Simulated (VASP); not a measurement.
# NaYbF2 (I4_1/amd) in VASP: single point with r2SCAN

Aim: the single point of NaYbF2 with r2SCAN.

All numbers are computed with VASP 6.6.1; they aren't measurements. Logs are shortened: lines on timing, memory, paths and dates and some standing lists are left out, and cuts for length are marked.

### Step 1. The cell of the first run

The structure is tetragonal, space group I4_1/amd (No. 141). The conventional cell has a = 4.606 Å, b = 4.606 Å, c = 10.395 Å, α = 90.00°, β = 90.00°, γ = 90.00°. Within 3.0 Å of F (site symmetry 2mm) lie 3 Yb at 2.28 to 2.33 Å and 3 Na at 2.33 to 2.92 Å. Within 3.0 Å of Yb (site symmetry -4m2) lie 6 F at 2.28 to 2.33 Å. Within 3.1 Å of Na (site symmetry -4m2) lie 6 F at 2.33 to 2.92 Å.

### Step 2. Single point, r2SCAN

Contents of POSCAR:

```
NaYbF2
1.0
    0.0000000000      4.6056270000      0.0000000000
    4.6056270000      0.0000000000      0.0000000000
    2.3028140000      2.3028140000     -5.1974010000
F Yb Na
4 2 2
Direct
    0.2190000000      0.2190000000      0.5620000000
    0.9690000000      0.4690000000      0.0620000000
    0.5310000000      0.0310000000      0.9380000000
    0.7810000000      0.7810000000      0.4380000000
    0.0000000000      0.0000000000      0.0000000000
    0.7500000000      0.2500000000      0.5000000000
    0.5000000000      0.5000000000      0.0000000000
    0.2500000000      0.7500000000      0.5000000000
```

Contents of INCAR.step1:

```
PREC     = Accurate       # precision mode
ENCUT    = 520            # plane-wave cutoff, eV
ISMEAR   = -1             # smearing method
SIGMA    = 0.1            # smearing width, eV
LREAL    = False          # projectors in reciprocal space
LASPH    = True           # aspherical terms in the spheres
NELM     = 60             # most SCF steps
NBANDS   = 55             # bands
GGA      = PE             # functional
ALGO     = Normal         # electronic algorithm
EDIFF    = 1E-4           # SCF threshold, eV
LWAVE    = True           # write WAVECAR
LCHARG   = False          # write CHGCAR
```

Contents of INCAR.step2:

```
PREC     = Accurate       # precision mode
ENCUT    = 520            # plane-wave cutoff, eV
EDIFF    = 1E-6           # SCF threshold, eV
ISMEAR   = -1             # smearing method
SIGMA    = 0.1            # smearing width, eV
LREAL    = False          # projectors in reciprocal space
LASPH    = True           # aspherical terms in the spheres
NELM     = 60             # most SCF steps
ALGO     = Normal         # electronic algorithm
ISIF     = 2              # what is computed and relaxed
LWAVE    = False          # write WAVECAR
LCHARG   = False          # write CHGCAR
METAGGA  = R2SCAN         # meta-GGA
LMIXTAU  = True         
NBANDS   = 55             # bands
ISTART   = 1
```

Contents of KPOINTS:

```
Automatic mesh
0
Gamma
  4 4 4
  0 0 0.5
```

Potentials or basis: VASP PAW PBE potentials, release 64 (F, Yb, Na_pv).

Started as:

```console
$ cat potpaw_PBE.64/F/POTCAR potpaw_PBE.64/Yb/POTCAR potpaw_PBE.64/Na_pv/POTCAR > POTCAR
$ cp INCAR.step1 INCAR
$ mpirun -np 1 vasp_std > vasp.out
$ cp INCAR.step2 INCAR
$ mpirun -np 1 vasp_std > vasp.out
```

OUTCAR:

```text
PREC = Accurate
   ENCUT = 520
   EDIFF = 1E-6
   ISMEAR = -1
   LREAL = False
   LASPH = True
   NELM = 60
   ISIF = 2
   METAGGA = R2SCAN
   ISTART = 1

 ion  position               nearest neighbor table
   1  0.219  0.219  0.562-   5 2.28   8 2.33   6 2.33   6 2.33   8 2.33
   2  0.969  0.469  0.062-   6 2.28   5 2.33   7 2.33   5 2.33   7 2.33
   3  0.531  0.031  0.938-   6 2.28   7 2.33   5 2.33   5 2.33   7 2.33
   4  0.781  0.781  0.438-   5 2.28   6 2.33   8 2.33   6 2.33   8 2.33
   5  0.000  0.000  0.000-   1 2.28   4 2.28   3 2.33   2 2.33   2 2.33   3 2.33   7 3.26   7 3.26
                             7 3.26   7 3.26   6 3.47   6 3.47   6 3.47   6 3.47
   6  0.750  0.250  0.500-   2 2.28   3 2.28   4 2.33   1 2.33   4 2.33   1 2.33   8 3.26   8 3.26
                             8 3.26   8 3.26   5 3.47   5 3.47   5 3.47   5 3.47
   7  0.500  0.500  0.000-   3 2.33   2 2.33   3 2.33   2 2.33   5 3.26   5 3.26   5 3.26   5 3.26

   8  0.250  0.750  0.500-   4 2.33   1 2.33   4 2.33   1 2.33   6 3.26   6 3.26   6 3.26   6 3.26

  LATTYP: Found a body centered tetragonal cell.
 ALAT       =     4.6056270000
 C/A-ratio  =     2.2569786915

  Lattice vectors:

 A1 = (  -2.3028140000,   2.3028130000,   5.1974010000)
 A2 = (   2.3028130000,  -2.3028140000,   5.1974010000)
 A3 = (   2.3028140000,   2.3028140000,  -5.1974010000)

Analysis of symmetry for initial positions (statically):
=====================================================================
 Subroutine PRICEL returns:
 Original cell was already a primitive cell.

 Routine SETGRP: Setting up the symmetry group for a
 body centered tetragonal supercell.

 Subroutine GETGRP returns: Found 16 space group operations
 (whereof  8 operations were pure point group operations)
 out of a pool of 16 trial point group operations.

The static configuration has the point symmetry D_2d.
 The point group associated with its full space group is D_4h.

Analysis of symmetry for dynamics (positions and initial velocities):
=====================================================================
 Subroutine PRICEL returns:
 Original cell was already a primitive cell.

 Routine SETGRP: Setting up the symmetry group for a
 body centered tetragonal supercell.

 Subroutine GETGRP returns: Found 16 space group operations
 (whereof  8 operations were pure point group operations)
 out of a pool of 16 trial point group operations.

The dynamic configuration has the point symmetry D_2d.
 The point group associated with its full space group is D_4h.

 Subroutine INISYM returns: Found 16 space group operations
 (whereof  8 operations are pure point group operations),
 and found     1 'primitive' translations

----------------------------------------------------------------------------------------

                                     Primitive cell

  volume of cell :     110.2462

  direct lattice vectors                    reciprocal lattice vectors
     0.000000000  4.605627000  0.000000000     0.000000000  0.217125703  0.096201950
     4.605627000  0.000000000  0.000000000     0.217125703  0.000000000  0.096201950
     2.302814000  2.302814000 -5.197401000     0.000000000  0.000000000 -0.192403857

  length of vectors
     4.605627000  4.605627000  6.133423334     0.237483444  0.237483444  0.192403857

  position of ions in fractional coordinates (direct lattice)
     0.219000000  0.219000000  0.562000000
     0.969000000  0.469000000  0.062000000
     0.531000000  0.031000000  0.938000000
     0.781000000  0.781000000  0.438000000
     0.000000000  0.000000000  0.000000000
     0.750000000  0.250000000  0.500000000
     0.500000000  0.500000000  0.000000000
     0.250000000  0.750000000  0.500000000

  ion indices of the primitive-cell ions
   primitive index   ion index
                 1           1
                 2           2
                 3           3
                 4           4
                 5           5
                 6           6
                 7           7
                 8           8

----------------------------------------------------------------------------------------

 KPOINTS: Automatic mesh

Automatic generation of k-mesh.
 Grid dimensions read from file:
 generate k-points for:    4    4    4

 Generating k-lattice:

  Cartesian coordinates                     Fractional coordinates (reciprocal lattice)
     0.000000000  0.054281426  0.024050487     0.250000000  0.000000000  0.000000000
     0.054281426  0.000000000  0.024050487     0.000000000  0.250000000  0.000000000
     0.000000000  0.000000000 -0.048100964     0.000000000  0.000000000  0.250000000

  Length of vectors
     0.059370861  0.059370861  0.048100964

  Shift w.r.t. Gamma in fractional coordinates (k-lattice)
     0.000000000  0.000000000  0.500000000

 Subroutine IBZKPT returns following result:
 ===========================================

 Found     11 irreducible k-points:

 Following reciprocal coordinates:
            Coordinates               Weight
  0.000000  0.000000  0.125000      2.000000
  0.250000  0.000000  0.125000      4.000000
  0.500000  0.000000  0.125000      8.000000
 -0.250000  0.000000  0.125000      8.000000
  0.250000  0.250000  0.125000      8.000000
  0.500000  0.250000  0.125000      8.000000
  0.500000  0.500000  0.125000      4.000000
 -0.250000  0.500000  0.125000      8.000000
 -0.250000 -0.250000  0.125000      8.000000
  0.000000  0.000000  0.375000      2.000000
 -0.250000  0.000000  0.375000      4.000000
   k-points           NKPTS =     11   k-points in BZ     NKDIM =     11   number of bands    NBANDS=     55
   number of dos      NEDOS =    301   number of ions     NIONS =      8
   total plane-waves  NPLWV =  62208
   dimension x,y,z NGX =    36 NGY =   36 NGZ =   48
   dimension x,y,z NGXF=    72 NGYF=   72 NGZF=   96
   ions per type =               4   2   2
   NGX,Y,Z   is equivalent  to a cutoff of  12.99, 12.99, 13.01 a.u.
   NGXF,Y,Z  is equivalent  to a cutoff of  25.99, 25.99, 26.02 a.u.
 SYSTEM =  unknown system
   PREC   = accura    normal or accurate (medium, high low for compatibility)
   ISTART =      1    job   : 0-new  1-cont  2-samecut
   ICHARG =      0    charge: 1-file 2-atom 10-const
   ISPIN  =      1    spin polarized calculation?
   LNONCOLLINEAR =      F non collinear calculations
   LSORBIT =      F    spin-orbit coupling
   LASPH  =      T    aspherical Exc in radial PAW
   ENCUT  =  520.0 eV  38.22 Ry    6.18 a.u.   8.56  8.56 11.40*2*pi/ulx,y,z
   NELM   =     60;   NELMIN=  2; NELMDL=  0     # of ELM steps
   EDIFF  = 0.1E-05   stopping-criterion for ELM
   LREAL  =      F    real-space projection
   EDIFFG = 0.1E-04   stopping-criterion for IOM
   NSW    =      0    number of steps for IOM
   IBRION =     -1    ionic relax: 0-MD 1-quasi-New 2-CG
   NFREE  =      0    steps in history (QN), initial steepest desc. (CG)
   ISIF   =      2    stress and relaxation
   ISYM   =      2    0-nonsym 1-usesym 2-fastsym
   POTIM  = 0.5000    time-step for ionic-motion
   TEBEG  =    0.0;   TEEND  =   0.0 temperature during run
   PSTRESS=    0.0 pullay stress
   NELECT =      90.0000    total number of electrons
   NUPDOWN=      -1.0000    fix difference up-down
   EMIN   =  10.00;   EMAX   =-10.00  energy-range for DOS
   EFERMI =   0.00;   METHOD = LEGACY
   ISMEAR =    -1;   SIGMA  =   0.10  broadening in eV -4-tet -1-fermi 0-gaus
   EFERMI_NEDOS =   21; number of points for ismear=-14 and -15
   IALGO  =     38    algorithm
   IMIX   =      4    mixing-type and parameters
     AMIX     =   0.40;   BMIX     =  1.00
     AMIX_MAG =   1.60;   BMIX_MAG =  1.00
  volume/ion in A,a.u.               =      13.78        93.00
  Fermi-wavevector in a.u.,A,eV,Ry     =   1.530034  2.891345 31.851294  2.341004
  Thomas-Fermi vector in A             =   2.637573
   LORBIT       =      0    0 simple, 1 ext, 2 COOP (PROOUT), +10 PAW based schemes
   METAGGA = R2SCAN    functional components
   LHFCALC =     F    Hartree Fock is set to
   AEXX    =    0.0000 exact exchange contribution
   IVDW    =     0    specifies the selected vdW correction
   LEPSILON=     F    determine dielectric tensor
   LRPA    =     F    only Hartree local field effects (RPA)
 non-spin polarized calculation
  energy-cutoff  :      520.00
  volume of cell :      110.25
 maximum number of plane-waves:      2989
 NGX is ok and might be reduce to    36
   NGX = 17   NGY = 17   NGZ = 23

 number of electron      90.0000002 magnetization

 Free energy of the ion-electron system (eV)
  ---------------------------------------------------
  ext. energy  EPLUGINS =         0.00000000
  ---------------------------------------------------
  free energy    TOTEN  =      -110.37291460 eV

  energy without entropy =     -110.29315934  energy(sigma->0) =     -110.33303697

 E-fermi :   5.8982     XC(G=0): -11.1285

 val. band max:        5.7768444263   @ k =  -0.2500   0.5000   0.1250
 cond. band min:       5.9205975313   @ k =   0.5000   0.2500   0.1250
 fundamental gap:      0.1437531051
 Fermi energy:         5.8981623688

 k-point     1 :       0.0000    0.0000    0.1250
  band No.  band energies     occupation
      1     -48.7489      2.00000
      2     -48.7141      2.00000
      3     -24.1400      2.00000
      4     -23.8681      2.00000
      5     -23.7531      2.00000
      6     -23.6949      2.00000
[... 47 lines left out ...]
     54      10.0342      0.00000
     55      10.3699      0.00000

 k-point     2 :       0.2500    0.0000    0.1250
  band No.  band energies     occupation
      1     -48.7471      2.00000
      2     -48.7149      2.00000
      3     -24.2266      2.00000
      4     -23.9996      2.00000
      5     -23.8881      2.00000
      6     -23.7722      2.00000
[... 47 lines left out ...]
     54      10.0685      0.00000
     55      10.3725      0.00000
[... 462 lines left out ...]
     54       9.9603      0.00000
     55      10.9257      0.00000

 k-point    11 :      -0.2500    0.0000    0.3750
  band No.  band energies     occupation
      1     -48.7338      2.00000
      2     -48.7283      2.00000
      3     -24.1480      2.00000
      4     -24.1335      2.00000
      5     -23.8521      2.00000
      6     -23.7534      2.00000
[... 47 lines left out ...]
     54      10.4376      0.00000
     55      11.1544      0.00000

------------------------ aborting loop because EDIFF is reached ----------------------------------------

  FORCE on cell =-STRESS in cart. coord.  units (eV):
  Direction    XX          YY          ZZ          XY          YZ          ZX
  --------------------------------------------------------------------------------------
  -------------------------------------------------------------------------------------
  Total       10.4607899     10.4607899     14.7601525      0.0000000     -0.0000014     -0.0000014
  in kB      152.0237047    152.0237047    214.5051269      0.0000000     -0.0000206     -0.0000206
  external PRESSURE =     172.8508454 kB  Pullay stress =       0.0000000 kB

 VOLUME and BASIS-vectors are now :
 -----------------------------------------------------------------------------
  energy-cutoff  :      520.00
  volume of cell :      110.25
      direct lattice vectors                 reciprocal lattice vectors
     0.000000000  4.605627000  0.000000000     0.000000000  0.217125703  0.096201950
     4.605627000  0.000000000  0.000000000     0.217125703  0.000000000  0.096201950
     2.302814000  2.302814000 -5.197401000     0.000000000  0.000000000 -0.192403857

 POSITION                                       TOTAL-FORCE (eV/Angst)
 -----------------------------------------------------------------------------------
      2.30281      2.30281     -2.92094         0.000000      0.000000     -0.055288
      2.30281      4.60563     -0.32224         0.000000      0.000000     -0.055288
      2.30281      4.60563     -4.87516        -0.000000     -0.000000      0.055288
      4.60563      4.60563     -2.27646        -0.000000     -0.000000      0.055288
      0.00000      0.00000      0.00000        -0.000000     -0.000000      0.000000
      2.30281      4.60563     -2.59870        -0.000000      0.000000      0.000000
      2.30281      2.30281      0.00000         0.000000     -0.000000      0.000000
      4.60563      2.30281     -2.59870        -0.000000      0.000000      0.000000
 -----------------------------------------------------------------------------------
    total drift:                                0.000000      0.000000     -0.000000

  FREE ENERGIE OF THE ION-ELECTRON SYSTEM (eV)
  ---------------------------------------------------
  free  energy   TOTEN  =      -110.3729145954 eV

  energy  without entropy=     -110.2931593399  energy(sigma->0) =     -110.33303697
```

Run time: 19 min. Hardware: 1 thread of Oxide Virtual Turin-like, shared host; peak memory 0.25 GiB.

Results:

* Free energy: -110.3729 eV
* Pressure: 17.3 GPa
* Largest force: 0.055 eV/Å
* Band gap on the k mesh: zero (band 45 reaches 6.33 eV, above the bottom of band 46 at 5.45 eV)

Forces on the atoms (eV/Å):
```
F    0.000  0.000 -0.055
F    0.000  0.000 -0.055
F    0.000  0.000  0.055
F    0.000  0.000  0.055
Yb   0.000  0.000  0.000
Yb   0.000  0.000  0.000
Na   0.000  0.000  0.000
Na   0.000  0.000  0.000
```

Levels at points of the mesh, in eV from the Fermi level:
```csv
k point,band 42,band 43,band 44,band 45,band 46,band 47,band 48,band 49
"(0.00, 0.00, 0.12)",-1.16,-1.08,-1.08,-1.07,0.31,1.17,1.17,1.46
```

Caveat: the k points lie up to 0.37 Å⁻¹ apart; the PAW data sets were made with another functional, which shifts forces and pressure a little; spin-orbit coupling is left out, which moves the levels of the heavy elements; without U or exact exchange the f levels are misplaced, which can close gaps and shift moments and volumes. Spin polarisation is off, so any magnetic state and its effect on volume and gap are missing.
